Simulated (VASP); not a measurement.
# CdSe (F-43m) in VASP: single point with PBEsol

Aim: the single point of CdSe with PBEsol.

Program: VASP 6.6.1. These are calculated values, not measurements. Logs are shortened: lines on timing, memory, paths and dates and some standing lists are left out, and cuts for length are marked.

## Step 1: The cell of the first run

It takes space group F-43m (No. 216, cubic). Conventional cell: a = 6.082 Å, b = 6.082 Å, c = 6.082 Å, α = 90.00°, β = 90.00°, γ = 90.00°. Cd (site symmetry -43m) has 4 Se at 2.63 Å within 3.5 Å. Se (site symmetry -43m) has 4 Cd at 2.63 Å within 3.5 Å.

## Step 2: Single point, PBEsol

INCAR

```
SYSTEM = CdSe
PREC = Accurate
ENCUT = 500
EDIFF = 1E-6
ISMEAR = 0
SIGMA = 0.02
LREAL = .FALSE.
LASPH = .TRUE.
NELM = 120
ALGO = Normal
ISIF = 2
LWAVE = .FALSE.
LCHARG = .TRUE.
GGA = PS
LELF = .TRUE.
LVHAR = .TRUE.
NBANDS = 16
GGA_COMPAT = .FALSE.
```

KPOINTS

```
regular mesh
0
G
  10 10 10
  0 0 0
```

POSCAR

```
CdSe
1.0
    0.0000000000      3.0409626443      3.0409626443
    3.0409626443      0.0000000000      3.0409626443
    3.0409626443      3.0409626443      0.0000000000
Cd Se
1 1
Direct
    0.0000000000      0.0000000000      0.0000000000
    0.2500000000      0.2500000000      0.2500000000
```

Potentials or basis: VASP PAW PBE potentials, release 64 (Cd, Se).

On the command line:

```sh
$ cat potpaw_PBE.64/Cd/POTCAR potpaw_PBE.64/Se/POTCAR > POTCAR
$ mpirun -np 1 vasp_std > vasp.out
```

OUTCAR:

```text
SYSTEM = CdSe
   PREC = Accurate
   ENCUT = 500
   EDIFF = 1E-6
   ISMEAR = 0
   LREAL = .FALSE.
   LASPH = .TRUE.
   NELM = 120
   ISIF = 2
   GGA = PS

 ion  position               nearest neighbor table
   1  0.000  0.000  0.000-   2 2.63   2 2.63   2 2.63   2 2.63
   2  0.250  0.250  0.250-   1 2.63   1 2.63   1 2.63   1 2.63

  LATTYP: Found a face centered cubic cell.
 ALAT       =     6.0819252886

  Lattice vectors:

 A1 = (   0.0000000000,   3.0409626443,   3.0409626443)
 A2 = (   3.0409626443,   0.0000000000,   3.0409626443)
 A3 = (   3.0409626443,   3.0409626443,   0.0000000000)

Analysis of symmetry for initial positions (statically):
=====================================================================
 Subroutine PRICEL returns:
 Original cell was already a primitive cell.

 Routine SETGRP: Setting up the symmetry group for a
 face centered cubic supercell.

 Subroutine GETGRP returns: Found 24 space group operations
 (whereof 24 operations were pure point group operations)
 out of a pool of 48 trial point group operations.

The static configuration has the point symmetry T_d .

Analysis of symmetry for dynamics (positions and initial velocities):
=====================================================================
 Subroutine PRICEL returns:
 Original cell was already a primitive cell.

 Routine SETGRP: Setting up the symmetry group for a
 face centered cubic supercell.

 Subroutine GETGRP returns: Found 24 space group operations
 (whereof 24 operations were pure point group operations)
 out of a pool of 48 trial point group operations.

The dynamic configuration has the point symmetry T_d .

 Subroutine INISYM returns: Found 24 space group operations
 (whereof 24 operations are pure point group operations),
 and found     1 'primitive' translations

----------------------------------------------------------------------------------------

                                     Primitive cell

  volume of cell :      56.2423

  direct lattice vectors                    reciprocal lattice vectors
     0.000000000  3.040962644  3.040962644    -0.164421619  0.164421619  0.164421619
     3.040962644  0.000000000  3.040962644     0.164421619 -0.164421619  0.164421619
     3.040962644  3.040962644  0.000000000     0.164421619  0.164421619 -0.164421619

  length of vectors
     4.300570614  4.300570614  4.300570614     0.284786597  0.284786597  0.284786597

  position of ions in fractional coordinates (direct lattice)
     0.000000000  0.000000000  0.000000000
     0.250000000  0.250000000  0.250000000

  ion indices of the primitive-cell ions
   primitive index   ion index
                 1           1
                 2           2

----------------------------------------------------------------------------------------

 KPOINTS: regular mesh

Automatic generation of k-mesh.
 Grid dimensions read from file:
 generate k-points for:   10   10   10

 Generating k-lattice:

  Cartesian coordinates                     Fractional coordinates (reciprocal lattice)
    -0.016442162  0.016442162  0.016442162     0.100000000  0.000000000  0.000000000
     0.016442162 -0.016442162  0.016442162     0.000000000  0.100000000  0.000000000
     0.016442162  0.016442162 -0.016442162     0.000000000  0.000000000  0.100000000

  Length of vectors
     0.028478660  0.028478660  0.028478660

  Shift w.r.t. Gamma in fractional coordinates (k-lattice)
     0.000000000  0.000000000  0.000000000

 Subroutine IBZKPT returns following result:
 ===========================================

 Found     47 irreducible k-points:

 Following reciprocal coordinates:
            Coordinates               Weight
  0.000000  0.000000  0.000000      1.000000
  0.100000  0.000000  0.000000      8.000000
  0.200000  0.000000  0.000000      8.000000
  0.300000  0.000000  0.000000      8.000000
  0.400000  0.000000  0.000000      8.000000
  0.500000  0.000000  0.000000      4.000000
[... 16 lines left out ...]
  0.300000  0.300000  0.000000      6.000000
  0.400000  0.300000  0.000000     24.000000
 [... further k-points ...]
   k-points           NKPTS =     47   k-points in BZ     NKDIM =     47   number of bands    NBANDS=     16
   number of dos      NEDOS =    301   number of ions     NIONS =      2
   total plane-waves  NPLWV =  32768
   dimension x,y,z NGX =    32 NGY =   32 NGZ =   32
   dimension x,y,z NGXF=    64 NGYF=   64 NGZF=   64
   ions per type =               1   1
   NGX,Y,Z   is equivalent  to a cutoff of  12.37, 12.37, 12.37 a.u.
   NGXF,Y,Z  is equivalent  to a cutoff of  24.74, 24.74, 24.74 a.u.
 SYSTEM =  CdSe
   PREC   = accura    normal or accurate (medium, high low for compatibility)
   ISTART =      0    job   : 0-new  1-cont  2-samecut
   ICHARG =      2    charge: 1-file 2-atom 10-const
   ISPIN  =      1    spin polarized calculation?
   LNONCOLLINEAR =      F non collinear calculations
   LSORBIT =      F    spin-orbit coupling
   LASPH  =      T    aspherical Exc in radial PAW
   ENCUT  =  500.0 eV  36.75 Ry    6.06 a.u.   7.84  7.84  7.84*2*pi/ulx,y,z
   NELM   =    120;   NELMIN=  2; NELMDL= -5     # of ELM steps
   EDIFF  = 0.1E-05   stopping-criterion for ELM
   LREAL  =      F    real-space projection
   EDIFFG = 0.1E-04   stopping-criterion for IOM
   NSW    =      0    number of steps for IOM
   IBRION =     -1    ionic relax: 0-MD 1-quasi-New 2-CG
   NFREE  =      0    steps in history (QN), initial steepest desc. (CG)
   ISIF   =      2    stress and relaxation
   ISYM   =      2    0-nonsym 1-usesym 2-fastsym
   POTIM  = 0.5000    time-step for ionic-motion
   TEBEG  =    0.0;   TEEND  =   0.0 temperature during run
   PSTRESS=    0.0 pullay stress
   NELECT =      18.0000    total number of electrons
   NUPDOWN=      -1.0000    fix difference up-down
   EMIN   =  10.00;   EMAX   =-10.00  energy-range for DOS
   EFERMI =   0.00;   METHOD = LEGACY
   ISMEAR =     0;   SIGMA  =   0.02  broadening in eV -4-tet -1-fermi 0-gaus
   EFERMI_NEDOS =   21; number of points for ismear=-14 and -15
   IALGO  =     38    algorithm
   IMIX   =      4    mixing-type and parameters
     AMIX     =   0.40;   BMIX     =  1.00
     AMIX_MAG =   1.60;   BMIX_MAG =  1.00
  volume/ion in A,a.u.               =      28.12       189.77
  Fermi-wavevector in a.u.,A,eV,Ry     =   1.119811  2.116135 17.061377  1.253976
  Thomas-Fermi vector in A             =   2.256452
   LORBIT       =      0    0 simple, 1 ext, 2 COOP (PROOUT), +10 PAW based schemes
   GGA     = PS    functional components
   LHFCALC =     F    Hartree Fock is set to
   AEXX    =    0.0000 exact exchange contribution
   IVDW    =     0    specifies the selected vdW correction
   LEPSILON=     F    determine dielectric tensor
   LRPA    =     F    only Hartree local field effects (RPA)
 non-spin polarized calculation
 Gauss-broadening in eV      SIGMA  =   0.02
  energy-cutoff  :      500.00
  volume of cell :       56.24
 maximum number of plane-waves:      1458
   NGX = 15   NGY = 15   NGZ = 15

 number of electron      18.0000002 magnetization

 Free energy of the ion-electron system (eV)
  ---------------------------------------------------
  ext. energy  EPLUGINS =         0.00000000
  ---------------------------------------------------
  free energy    TOTEN  =        -6.17770825 eV

  energy without entropy =       -6.17770825  energy(sigma->0) =       -6.17770825

 E-fermi :   0.9794     XC(G=0):  -9.1007

 val. band max:        0.8132240211   @ k =   0.0000   0.0000   0.0000
 cond. band min:       1.2966298696   @ k =   0.0000   0.0000   0.0000
 fundamental gap:      0.4834058486
 Fermi energy:         0.9794311113

 k-point     1 :       0.0000    0.0000    0.0000
  band No.  band energies     occupation
      1     -11.8124      2.00000
      2      -7.0997      2.00000
      3      -7.0997      2.00000
      4      -7.0997      2.00000
      5      -6.7180      2.00000
      6      -6.7180      2.00000
[... 8 lines left out ...]
     15      11.8793      0.00000
     16      11.8793      0.00000

 k-point     2 :       0.1000    0.0000    0.0000
  band No.  band energies     occupation
      1     -11.7768      2.00000
      2      -7.0882      2.00000
      3      -7.0882      2.00000
      4      -7.0701      2.00000
      5      -6.7187      2.00000
      6      -6.7187      2.00000
[... 8 lines left out ...]
     15      11.2326      0.00000
     16      11.2326      0.00000

 k-point     3 :       0.2000    0.0000    0.0000
  band No.  band energies     occupation
      1     -11.6827      2.00000
      2      -7.0599      2.00000
      3      -7.0599      2.00000
      4      -6.9714      2.00000
      5      -6.7184      2.00000
      6      -6.7184      2.00000
[... 8 lines left out ...]
     15      10.7828      0.00000
     16      11.0185      0.00000

 k-point     4 :       0.3000    0.0000    0.0000
  band No.  band energies     occupation
      1     -11.5649      2.00000
      2      -7.0297      2.00000
      3      -7.0297      2.00000
      4      -6.7885      2.00000
      5      -6.7118      2.00000
      6      -6.7118      2.00000
[... 8 lines left out ...]
     15      11.0462      0.00000
     16      11.0462      0.00000
[... 324 lines left out ...]
 k-point    22 :      -0.2000    0.2000    0.0000
  band No.  band energies     occupation
      1     -11.5252      2.00000
      2      -7.0120      2.00000
      3      -6.9981      2.00000
      4      -6.7872      2.00000
      5      -6.7332      2.00000
      6      -6.6600      2.00000
[... 8 lines left out ...]
     15      11.9901      0.00000
     16      13.0928      0.00000

 k-point    23 :       0.3000    0.3000    0.0000
  band No.  band energies     occupation
      1     -11.4848      2.00000
      2      -6.9348      2.00000
      3      -6.9348      2.00000
      4      -6.9083      2.00000
      5      -6.6792      2.00000
      6      -6.6789      2.00000
[... 8 lines left out ...]
     15      12.5976      0.00000
     16      14.5693      0.00000

 k-point    24 :       0.4000    0.3000    0.0000
  band No.  band energies     occupation
      1     -11.4100      2.00000
      2      -6.9312      2.00000
      3      -6.9016      2.00000
      4      -6.8566      2.00000
      5      -6.6727      2.00000
      6      -6.5584      2.00000
[... 8 lines left out ...]
     15      12.9969      0.00000
     16      14.3994      0.00000

 [... further k-points ...]

------------------------ aborting loop because EDIFF is reached ----------------------------------------

  FORCE on cell =-STRESS in cart. coord.  units (eV):
  Direction    XX          YY          ZZ          XY          YZ          ZX
  --------------------------------------------------------------------------------------
  -------------------------------------------------------------------------------------
  Total        0.1150717      0.1150717      0.1150717      0.0000000      0.0000000     -0.0000000
  in kB        3.2780525      3.2780525      3.2780525      0.0000000      0.0000000     -0.0000000
  external PRESSURE =       3.2780525 kB  Pullay stress =       0.0000000 kB

 VOLUME and BASIS-vectors are now :
 -----------------------------------------------------------------------------
  energy-cutoff  :      500.00
  volume of cell :       56.24
      direct lattice vectors                 reciprocal lattice vectors
     0.000000000  3.040962644  3.040962644    -0.164421619  0.164421619  0.164421619
     3.040962644  0.000000000  3.040962644     0.164421619 -0.164421619  0.164421619
     3.040962644  3.040962644  0.000000000     0.164421619  0.164421619 -0.164421619

 POSITION                                       TOTAL-FORCE (eV/Angst)
 -----------------------------------------------------------------------------------
      0.00000      0.00000      0.00000        -0.000000     -0.000000     -0.000000
      1.52048      1.52048      1.52048         0.000000      0.000000      0.000000
 -----------------------------------------------------------------------------------
    total drift:                                0.000000      0.000000      0.000000

  FREE ENERGIE OF THE ION-ELECTRON SYSTEM (eV)
  ---------------------------------------------------
  free  energy   TOTEN  =        -6.1777082484 eV

  energy  without entropy=       -6.1777082484  energy(sigma->0) =       -6.17770825
```

It took 34 s on 1 thread of AMD EPYC 7R43 (Zen 3), shared host; peak memory 0.17 GiB.

What came out:

| Property | Result |
| --- | --- |
| Free energy | -6.1777 eV |
| Pressure | 0.3 GPa |
| Band gap on the k mesh | 0.48 eV |

Levels at points of the mesh, in eV from the valence-band top:
```csv
k point,band 5,band 6,band 7,band 8,band 9,band 10,band 11,band 12,band 13,band 14
"(0.00, 0.00, 0.00)",-7.53,-7.53,0.00,0.00,0.00,0.48,5.86,5.86,5.86,9.60
"(0.50, 0.00, 0.00)",-7.51,-7.24,-4.45,-0.76,-0.76,2.29,6.36,6.36,7.28,9.88
"(0.50, 0.50, 0.00)",-7.47,-7.18,-4.13,-1.88,-1.88,3.00,3.67,8.98,10.13,10.13
```

Caveat: semilocal functionals underestimate gaps, and a narrow one can read as zero; the PAW data sets were made with another functional, which shifts forces and pressure a little.
